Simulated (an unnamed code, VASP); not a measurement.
**One calculation of MgW, two programs**

```
CELL_PARAMETERS angstrom
1.77471 1.02463 3.53154
-1.77471 1.02463 3.53154
0.00000 -2.04926 3.53154
ATOMIC_POSITIONS crystal
Mg 0.92708 0.92708 0.92708
W 0.33106 0.33106 0.33106
```

Alike in both runs: task relaxation of cell and atoms; functional PBE; k mesh 7 × 7 × 7; occupations gaussian, width 0.2 eV; no spin polarisation.

|  | VASP | unnamed code |
| --- | --- | --- |
| version | VASP 6.6.1 | unnamed code |
| potentials or method | VASP PAW PBE potentials, release 64 (Mg, W_sv) | scalar-relativistic, plane waves, PAW |
| plane-wave cutoff (eV) | 600 | 420 |
| valence electrons in the cell | 16 | 24 |

VASP gave:

```
gap on the k mesh at the Fermi level, each at its own relaxed structure (eV)  : none
relaxed volume (Å³/atom)                                                      : 17.04
relaxed length of the cell vector where the two differ most in proportion (Å) : 3.242
```

**Question.** Estimate the unnamed code's values.

**Answer.** gap on the k mesh at the Fermi level, each at its own relaxed structure (eV): none; relaxed volume (Å³/atom): 17.35; relaxed length of the cell vector where the two differ most in proportion (Å): 5.187.

A gap of «none» marks a metal or a gap that the smearing closes. One of these differences is far larger than is usual between the two programs; its cause wasn't traced. VASP's potentials hold 16 valence electrons a cell and the unnamed code's 24, so a difference there can come from the potentials and not from the codes.

Spin-orbit coupling is off throughout.

Time and hardware:

- unnamed code: 31 s of wall time on 1 thread of an Intel Xeon Platinum 8488C (Sapphire Rapids), started by `dft run input.yaml --threads 1 --pin off --max-ram 2560MiB --backend cpu --events-out ev --progress --plain --runs-dir out`.

Each time is that of a single run on a host shared with other jobs, which can slow it. The unnamed code's time covers its whole relaxation, of 16 steps. The unnamed code was a development build. These times show the scale of the cost.
